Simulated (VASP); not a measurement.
# Si (Fd-3m) in VASP: single point with HSE06

Aim: the single point of Si with HSE06.

Program: VASP 6.6.1. These are calculated values, not measurements. Logs are shortened: lines on timing, memory, paths and dates and some standing lists are left out, and cuts for length are marked.

## (1) The cell of the first run

Symmetry: Fd-3m, No. 227, cubic system. Conventional cell: a = 5.431 Å, b = 5.431 Å, c = 5.431 Å, α = 90.00°, β = 90.00°, γ = 90.00°. Within 3.1 Å of Si (site symmetry -43m) lie 4 Si at 2.35 Å.

## (2) Single point, HSE06, non-collinear spin, zero start, spin-orbit coupling

File POSCAR:

```
Si
1.0
    0.0000000000      2.7155000000      2.7155000000
    2.7155000000      0.0000000000      2.7155000000
    2.7155000000      2.7155000000      0.0000000000
Si
2
Direct
    0.0000000000      0.0000000000      0.0000000000
    0.2500000000      0.2500000000      0.2500000000
```

File INCAR.step1:

```
SYSTEM = Si
PREC     = Accurate       ! precision mode
ENCUT    = 520            ! plane-wave cutoff, eV
EDIFF    = 1E-5           ! SCF threshold, eV
ISMEAR   = 0              ! smearing method
SIGMA    = 0.01           ! smearing width, eV
LREAL    = .FALSE.        ! projectors in reciprocal space
LASPH    = .TRUE.         ! aspherical terms in the spheres
NELM     = 150            ! most SCF steps
ALGO     = Normal         ! electronic algorithm
ISIF     = 2              ! what is computed and relaxed
LWAVE    = .TRUE.         ! write WAVECAR
LCHARG   = .FALSE.        ! write CHGCAR
MAGMOM   = 0 0 0 0 0 0    ! initial moments
LORBIT   = 11             ! projections on sites
LSORBIT  = .TRUE.         ! spin-orbit coupling
GGA_COMPAT= .FALSE.      
LORBMOM  = .TRUE.       
NBANDS   = 20             ! bands
GGA      = PE             ! functional
KPAR     = 2
```

File INCAR.step2:

```
SYSTEM = Si
PREC     = Accurate       ! precision mode
ENCUT    = 520            ! plane-wave cutoff, eV
EDIFF    = 1E-7           ! SCF threshold, eV
ISMEAR   = 0              ! smearing method
SIGMA    = 0.01           ! smearing width, eV
LREAL    = .FALSE.        ! projectors in reciprocal space
LASPH    = .TRUE.         ! aspherical terms in the spheres
NELM     = 150            ! most SCF steps
ALGO     = Normal         ! electronic algorithm
ISIF     = 2              ! what is computed and relaxed
LWAVE    = .FALSE.        ! write WAVECAR
LCHARG   = .FALSE.        ! write CHGCAR
MAGMOM   = 0 0 0 0 0 0    ! initial moments
LORBIT   = 11             ! projections on sites
LSORBIT  = .TRUE.         ! spin-orbit coupling
GGA_COMPAT= .FALSE.      
LORBMOM  = .TRUE.       
GGA      = PE             ! functional
LHFCALC  = .TRUE.         ! exact exchange
HFSCREEN = 0.2079         ! screening, 1/A
PRECFOCK = Normal       
NBANDS   = 20             ! bands
ISTART   = 1            
KPAR     = 2
```

File KPOINTS:

```
regular mesh
0
G
  6 6 6
  0 0 0
```

Potentials or basis: VASP PAW PBE potentials, release 64 (Si).

On the command line:

```console
$ cat potpaw_PBE.64/Si/POTCAR > POTCAR
$ cp INCAR.step1 INCAR
$ mpirun -np 2 vasp_ncl > vasp.out
$ cp INCAR.step2 INCAR
$ mpirun -np 2 vasp_ncl > vasp.out
```

OUTCAR:

```text
SYSTEM = Si
   PREC = Accurate
   ENCUT = 520
   EDIFF = 1E-7
   ISMEAR = 0
   LREAL = .FALSE.
   LASPH = .TRUE.
   NELM = 150
   ISIF = 2
   LORBIT = 11
   LSORBIT = .TRUE.
   GGA = PE
   LHFCALC = .TRUE.
   HFSCREEN = 0.2079
   PRECFOCK = Normal
   ISTART = 1

 ion  position               nearest neighbor table
   1  0.000  0.000  0.000-   2 2.35   2 2.35   2 2.35   2 2.35
   2  0.250  0.250  0.250-   1 2.35   1 2.35   1 2.35   1 2.35

  LATTYP: Found a face centered cubic cell.
 ALAT       =     5.4310000000

  Lattice vectors:

 A1 = (   0.0000000000,   2.7155000000,   2.7155000000)
 A2 = (   2.7155000000,   0.0000000000,   2.7155000000)
 A3 = (   2.7155000000,   2.7155000000,   0.0000000000)

Analysis of symmetry for initial positions (statically):
=====================================================================
 Subroutine PRICEL returns:
 Original cell was already a primitive cell.

 Routine SETGRP: Setting up the symmetry group for a
 face centered cubic supercell.

 Subroutine GETGRP returns: Found 48 space group operations
 (whereof 24 operations were pure point group operations)
 out of a pool of 48 trial point group operations.

The static configuration has the point symmetry T_d .
 The point group associated with its full space group is O_h .

Analysis of symmetry for dynamics (positions and initial velocities):
=====================================================================
 Subroutine PRICEL returns:
 Original cell was already a primitive cell.

 Routine SETGRP: Setting up the symmetry group for a
 face centered cubic supercell.

 Subroutine GETGRP returns: Found 48 space group operations
 (whereof 24 operations were pure point group operations)
 out of a pool of 48 trial point group operations.

The dynamic configuration has the point symmetry T_d .
 The point group associated with its full space group is O_h .

Analysis of structural, dynamic, and magnetic symmetry:
=====================================================================
 Subroutine PRICEL returns:
 Original cell was already a primitive cell.

 Routine SETGRP: Setting up the symmetry group for a
 face centered cubic supercell.

 Subroutine GETGRP returns: Found 48 space group operations
 (whereof 24 operations were pure point group operations)
[... 544 lines left out ...]
     2.715500000  2.715500000  0.000000000     0.184128153  0.184128153 -0.184128153

 POSITION                                       TOTAL-FORCE (eV/Angst)
 -----------------------------------------------------------------------------------
      0.00000      0.00000      0.00000        -0.000000     -0.000000      0.000000
      1.35775      1.35775      1.35775         0.000000      0.000000      0.000000
 -----------------------------------------------------------------------------------
    total drift:                                0.000002     -0.000001      0.000000

  FREE ENERGIE OF THE ION-ELECTRON SYSTEM (eV)
  ---------------------------------------------------
  free  energy   TOTEN  =       -12.5332676280 eV

  energy  without entropy=      -12.5332676280  energy(sigma->0) =      -12.53326763

 orbital moment (x)

 # of ion     p       tot
 --------------------------------
  1         0.000   0.000
  2         0.000   0.000
 --------------------------------
            0.000   0.000

 orbital moment (y)

 # of ion     p       tot
 --------------------------------
  1         0.000   0.000
  2         0.000   0.000
 --------------------------------
            0.000   0.000

 orbital moment (z)

 # of ion     p       tot
 --------------------------------
  1         0.000   0.000
  2         0.000   0.000
 --------------------------------
            0.000   0.000

 Spin-Orbit-Coupling matrix elements

 Ion:    1  E_soc:     -0.0003124
 l=   1
     0.0000000    -0.0000521    -0.0000521
    -0.0000521     0.0000000    -0.0000521
    -0.0000521    -0.0000521     0.0000000
 l=   2
     0.0000000     0.0000000     0.0000000     0.0000000     0.0000000
     0.0000000     0.0000000     0.0000000     0.0000000     0.0000000
     0.0000000     0.0000000     0.0000000     0.0000000     0.0000000
     0.0000000     0.0000000     0.0000000     0.0000000     0.0000000
     0.0000000     0.0000000     0.0000000     0.0000000     0.0000000
 l=   3
     0.0000000     0.0000000     0.0000000     0.0000000     0.0000000     0.0000000     0.0000000
     0.0000000     0.0000000     0.0000000     0.0000000     0.0000000     0.0000000     0.0000000
     0.0000000     0.0000000     0.0000000     0.0000000     0.0000000     0.0000000     0.0000000
     0.0000000     0.0000000     0.0000000     0.0000000     0.0000000     0.0000000     0.0000000
     0.0000000     0.0000000     0.0000000     0.0000000     0.0000000     0.0000000     0.0000000
     0.0000000     0.0000000     0.0000000     0.0000000     0.0000000     0.0000000     0.0000000
     0.0000000     0.0000000     0.0000000     0.0000000     0.0000000     0.0000000     0.0000000

 Ion:    2  E_soc:     -0.0003124
 l=   1
     0.0000000    -0.0000521    -0.0000521
    -0.0000521     0.0000000    -0.0000521
    -0.0000521    -0.0000521     0.0000000
 l=   2
     0.0000000     0.0000000     0.0000000     0.0000000     0.0000000
     0.0000000     0.0000000     0.0000000     0.0000000     0.0000000
     0.0000000     0.0000000     0.0000000     0.0000000     0.0000000
     0.0000000     0.0000000     0.0000000     0.0000000     0.0000000
     0.0000000     0.0000000     0.0000000     0.0000000     0.0000000
 l=   3
     0.0000000     0.0000000     0.0000000     0.0000000     0.0000000     0.0000000     0.0000000
     0.0000000     0.0000000     0.0000000     0.0000000     0.0000000     0.0000000     0.0000000
     0.0000000     0.0000000     0.0000000     0.0000000     0.0000000     0.0000000     0.0000000
     0.0000000     0.0000000     0.0000000     0.0000000     0.0000000     0.0000000     0.0000000
     0.0000000     0.0000000     0.0000000     0.0000000     0.0000000     0.0000000     0.0000000
     0.0000000     0.0000000     0.0000000     0.0000000     0.0000000     0.0000000     0.0000000
     0.0000000     0.0000000     0.0000000     0.0000000     0.0000000     0.0000000     0.0000000

 total charge

# of ion       s       p       d       tot
------------------------------------------
    1        0.758   0.966   0.000   1.724
    2        0.758   0.966   0.000   1.724
--------------------------------------------------
tot          1.516   1.932   0.000   3.447

 magnetization (x)

# of ion       s       p       d       tot
------------------------------------------
    1        0.000  -0.000   0.000  -0.000
    2        0.000  -0.000   0.000   0.000
--------------------------------------------------
tot          0.000  -0.000   0.000   0.000

 magnetization (y)

# of ion       s       p       d       tot
------------------------------------------
    1        0.000   0.000   0.000   0.000
    2        0.000  -0.000   0.000   0.000
--------------------------------------------------
tot          0.000   0.000   0.000   0.000

 magnetization (z)

# of ion       s       p       d       tot
------------------------------------------
    1       -0.000   0.000   0.000  -0.000
    2       -0.000   0.000   0.000  -0.000
--------------------------------------------------
tot         -0.000   0.000   0.000  -0.000
```

OUTCAR.step1:

```text
SYSTEM = Si
   PREC = Accurate
   ENCUT = 520
   EDIFF = 1E-5
   ISMEAR = 0
   LREAL = .FALSE.
   LASPH = .TRUE.
   NELM = 150
   ISIF = 2
   LORBIT = 11
   LSORBIT = .TRUE.
[... 695 lines left out ...]
tot          0.000  -0.000   0.000   0.000

 magnetization (y)

# of ion       s       p       d       tot
------------------------------------------
    1       -0.000   0.000   0.000  -0.000
    2        0.000  -0.000   0.000  -0.000
--------------------------------------------------
tot         -0.000  -0.000   0.000  -0.000

 magnetization (z)

# of ion       s       p       d       tot
------------------------------------------
    1        0.000   0.000   0.000   0.000
    2        0.000  -0.000   0.000   0.000
--------------------------------------------------
tot          0.000  -0.000   0.000   0.000
```

Run time: 62 min. Hardware: 2 MPI ranks of AMD EPYC 7R43 (Zen 3), shared host; peak memory 0.34 GiB.

What came out:

* Free energy: -12.5333 eV
* Pressure: 0.2 GPa
* Net moment: 0.00 μB per cell
* Valence electrons inside the program's atomic spheres: Si 1.72

Moments on the atoms (μB; x, y, z):
```
Si  0.00 0.00 0.00
Si  0.00 0.00 0.00
```

Caveat: the PAW data sets were made with another functional, which shifts forces and pressure a little.
